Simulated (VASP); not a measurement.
# Fe (P4/nmm) in VASP: notebook, part 2 of 2

VASP 6.6.1. The steps go on from the part before.

## 3. Single point, PBE, non-collinear spin, typed start

INCAR

```
  PREC = Accurate
  ENCUT = 600
  EDIFF = 1E-6
  ISMEAR = -1
  SIGMA = 0.27211386245988
  LREAL = F
  LASPH = T
  NELM = 200
  ALGO = Normal
  ISIF = 2
  LWAVE = F
  LCHARG = T
  LNONCOLLINEAR = T
  MAGMOM = 0 0 2 0.174 0 1.992
  LORBIT = 11
  LMAXMIX = 4
  GGA = PE
  LVHAR = T
  NBANDS = 28
  GGA_COMPAT = F
```

KPOINTS

```
regular mesh
0
Gamma
  2 2 2
```

POSCAR

```
Fe
1.0
    2.8660000000      0.0000000000      0.0000000000
    0.0000000000      2.8660000000      0.0000000000
    0.0000000000      0.0000000000      2.8660000000
Fe
2
Direct
    0.0034891835      0.0000000000      0.0000000000
    0.5200000000      0.5000000000      0.5000000000
```

Potentials or basis: VASP PAW PBE potentials, release 64 (Fe).

On the command line:

```bash
$ cat potpaw_PBE.64/Fe/POTCAR > POTCAR
$ mpirun -np 1 vasp_ncl > vasp.out
```

Run time: 31 s. Hardware: 1 thread of Intel Xeon (Emerald Rapids), shared host; peak memory 0.19 GiB.

Results (log left out):

```yaml
Free_energy: -14.9779 eV
Pressure: 8.7 GPa
Largest_force: 0.106 eV/Å
Band_gap_on_the_k_mesh: zero (bands 16 and 17 overlap by 0.45 eV)
Net_moment: 4.65 μB per cell
Valence_electrons_inside_the_program's_atomic_spheres: Fe 7.22
```

Forces on the atoms (eV/Å):
```
Fe   0.106  0.000  0.000
Fe  -0.106  0.000  0.000
```

Stress tensor (GPa, compression positive):
```
8.38 0.00 0.00
0.00 8.90 0.00
0.00 0.00 8.90
```

Levels at points of the mesh, in eV from the Fermi level:
| k point | band 12 | band 13 | band 14 | band 15 | band 16 | band 17 | band 18 | band 19 | band 20 | band 21 |
| --- | --- | --- | --- | --- | --- | --- | --- | --- | --- | --- |
| (0.00, 0.00, 0.00) | -0.63 | -0.61 | -0.61 | -0.07 | -0.07 | -0.05 | 1.38 | 1.40 | 1.94 | 1.94 |
| (0.50, 0.00, 0.00) | -1.13 | -1.06 | -0.71 | -0.26 | -0.25 | -0.25 | -0.23 | -0.23 | -0.01 | 0.49 |
| (0.00, 0.50, 0.00) | -1.25 | -0.93 | -0.93 | -0.27 | -0.27 | -0.19 | -0.19 | -0.13 | -0.13 | 0.66 |
| (0.00, 0.00, 0.50) | -1.25 | -0.93 | -0.93 | -0.27 | -0.27 | -0.19 | -0.19 | -0.13 | -0.13 | 0.66 |
| (0.50, 0.50, 0.00) | -1.10 | -0.11 | -0.11 | 0.20 | 0.20 | 0.47 | 0.47 | 1.26 | 1.26 | 1.64 |
| (0.00, 0.50, 0.50) | -1.10 | -0.12 | -0.12 | 0.19 | 0.19 | 0.49 | 0.49 | 1.23 | 1.23 | 1.64 |
| (0.50, 0.00, 0.50) | -1.10 | -0.11 | -0.11 | 0.20 | 0.20 | 0.47 | 0.47 | 1.26 | 1.26 | 1.64 |
| (0.50, 0.50, 0.50) | -1.94 | -1.06 | -1.06 | -1.06 | -1.06 | 1.68 | 1.68 | 1.68 | 1.68 | 7.74 |

Moments on the atoms (μB; x, y, z):
```
Fe  -0.02  0.00  2.24
Fe   0.21  0.00  2.23
```

Caveat: the k points lie up to 1.10 Å⁻¹ apart, too coarse for converged energies, forces and pressures; so wide a smearing shifts energies and pressures.

## 4. Single point, PBE, non-collinear spin, typed start

INCAR

```
SYSTEM = Fe
ALGO = Normal
EDIFF = 1E-6
ENCUT = 600
GGA = PE
GGA_COMPAT = .FALSE.
ISIF = 2
ISMEAR = -1
LASPH = .TRUE.
LCHARG = .FALSE.
LMAXMIX = 4
LNONCOLLINEAR = .TRUE.
LORBIT = 11
LREAL = .FALSE.
LWAVE = .FALSE.
MAGMOM = 0 0 2 1.414 0 1.414
NBANDS = 28
NELM = 200
PREC = Accurate
SIGMA = 0.27211386245988
```

KPOINTS

```
k-points
0
G
  2 2 2
  0 0 0
```

POSCAR is that of step 3.

Potentials or basis: VASP PAW PBE potentials, release 64 (Fe).

On the command line:

```bash
$ cat potpaw_PBE.64/Fe/POTCAR > POTCAR
$ mpirun -np 1 vasp_ncl > vasp.out
```

OUTCAR:

```text
SYSTEM = Fe
   EDIFF = 1E-6
   ENCUT = 600
   GGA = PE
   ISIF = 2
   ISMEAR = -1
   LASPH = .TRUE.
   LNONCOLLINEAR = .TRUE.
   LORBIT = 11
   LREAL = .FALSE.
   NELM = 200
   PREC = Accurate

 ion  position               nearest neighbor table
   1  0.003  0.000  0.000-   2 2.46   2 2.46   2 2.46   2 2.46   2 2.51   2 2.51   2 2.51   2 2.51

   2  0.520  0.500  0.500-   1 2.46   1 2.46   1 2.46   1 2.46   1 2.51   1 2.51   1 2.51   1 2.51

  LATTYP: Found a simple cubic cell.
 ALAT       =     2.8660000000

  Lattice vectors:

 A1 = (   2.8660000000,   0.0000000000,   0.0000000000)
 A2 = (   0.0000000000,   2.8660000000,   0.0000000000)
 A3 = (   0.0000000000,   0.0000000000,   2.8660000000)

Analysis of symmetry for initial positions (statically):
=====================================================================
[... 451 lines left out ...]
    total drift:                                0.000161      0.000001      0.000000

  FREE ENERGIE OF THE ION-ELECTRON SYSTEM (eV)
  ---------------------------------------------------
  free  energy   TOTEN  =       -14.9743872413 eV

  energy  without entropy=      -14.0008559706  energy(sigma->0) =      -14.48762161

 total charge

# of ion       s       p       d       tot
------------------------------------------
    1        0.471   0.511   6.233   7.215
    2        0.471   0.511   6.233   7.215
--------------------------------------------------
tot          0.943   1.021  12.466  14.430

 magnetization (x)

# of ion       s       p       d       tot
------------------------------------------
    1       -0.011   0.028  -0.222  -0.206
    2        0.018   0.050   1.675   1.743
--------------------------------------------------
tot          0.007   0.078   1.453   1.538

 magnetization (y)

# of ion       s       p       d       tot
------------------------------------------
    1        0.000   0.000   0.001   0.001
    2       -0.000  -0.000  -0.000  -0.000
--------------------------------------------------
tot          0.000   0.000   0.000   0.000

 magnetization (z)

# of ion       s       p       d       tot
------------------------------------------
    1        0.014   0.099   2.147   2.260
    2        0.002   0.089   1.362   1.453
--------------------------------------------------
tot          0.016   0.188   3.509   3.713
```

OSZICAR:

```text
N       E                     dE             d eps       ncg     rms          rms(c)
[... 22 lines left out ...]
DAV:  23    -0.149744426777E+02    0.10806E-03   -0.59414E-05   784   0.190E-01    0.366E-03
DAV:  24    -0.149744103290E+02    0.32349E-04   -0.92170E-06   612   0.510E-02    0.135E-03
DAV:  25    -0.149743901696E+02    0.20159E-04   -0.20654E-06   284   0.380E-02    0.926E-04
DAV:  26    -0.149744117425E+02   -0.21573E-04   -0.19363E-06   308   0.401E-02    0.872E-04
DAV:  27    -0.149743970676E+02    0.14675E-04   -0.84039E-07   224   0.245E-02    0.307E-04
DAV:  28    -0.149743865717E+02    0.10496E-04   -0.53686E-07   224   0.166E-02    0.368E-04
DAV:  29    -0.149743872413E+02   -0.66960E-06   -0.23182E-07   224   0.715E-03
   1 F= -.14974387E+02 E0= -.14487622E+02  d E =-.973531E+00  mag=     1.5939     0.0001     3.8492
```

Run time: 36 s. Hardware: 1 thread of Intel Xeon 8481C, shared host; peak memory 0.19 GiB.

What came out:

| Quantity | Value |
| --- | --- |
| Free energy | -14.9744 eV |
| Pressure | 9.0 GPa |
| Largest force | 0.165 eV/Å |
| Band gap on the k mesh | zero (bands 16 and 17 overlap by 0.61 eV) |
| Net moment | 4.17 μB per cell |
| Valence electrons inside the program's atomic spheres | Fe 7.21 |

Forces in eV/Å, atoms in the order of the input:
```
Fe   0.165  0.000  0.000
Fe  -0.165  0.000  0.000
```

Stress tensor (GPa, compression positive):
```
8.73 0.00 0.00
0.00 9.19 0.00
0.00 0.00 9.19
```

Levels at points of the mesh, in eV from the Fermi level:
```tsv
k point	band 11	band 12	band 13	band 14	band 15	band 16	band 17	band 18	band 19	band 20
(0.00, 0.00, 0.00)	-1.09	-0.99	-0.98	-0.98	0.19	0.19	0.20	1.22	1.24	1.83
(0.50, 0.00, 0.00)	-1.46	-1.23	-1.09	-0.78	-0.29	-0.29	-0.29	-0.28	-0.28	-0.07
(0.00, 0.50, 0.00)	-1.34	-1.34	-0.97	-0.97	-0.30	-0.30	-0.25	-0.25	-0.18	-0.18
(0.00, 0.00, 0.50)	-1.34	-1.34	-0.97	-0.97	-0.30	-0.30	-0.25	-0.25	-0.18	-0.18
(0.50, 0.50, 0.00)	-1.16	-1.16	-0.09	-0.09	0.32	0.32	0.40	0.40	1.12	1.12
(0.00, 0.50, 0.50)	-1.16	-1.16	-0.10	-0.10	0.30	0.30	0.41	0.41	1.09	1.09
(0.50, 0.00, 0.50)	-1.16	-1.16	-0.09	-0.09	0.32	0.32	0.40	0.40	1.12	1.12
(0.50, 0.50, 0.50)	-2.01	-2.01	-1.14	-1.14	-1.14	-1.14	1.63	1.63	1.63	1.63
```

Moments on the atoms (μB; x, y, z):
```
Fe  -0.21  0.00  2.26
Fe   1.74  0.00  1.45
```

Caveat: the k points lie up to 1.10 Å⁻¹ apart, too coarse for converged energies and pressures of a metal; so wide a smearing shifts energies and pressures.
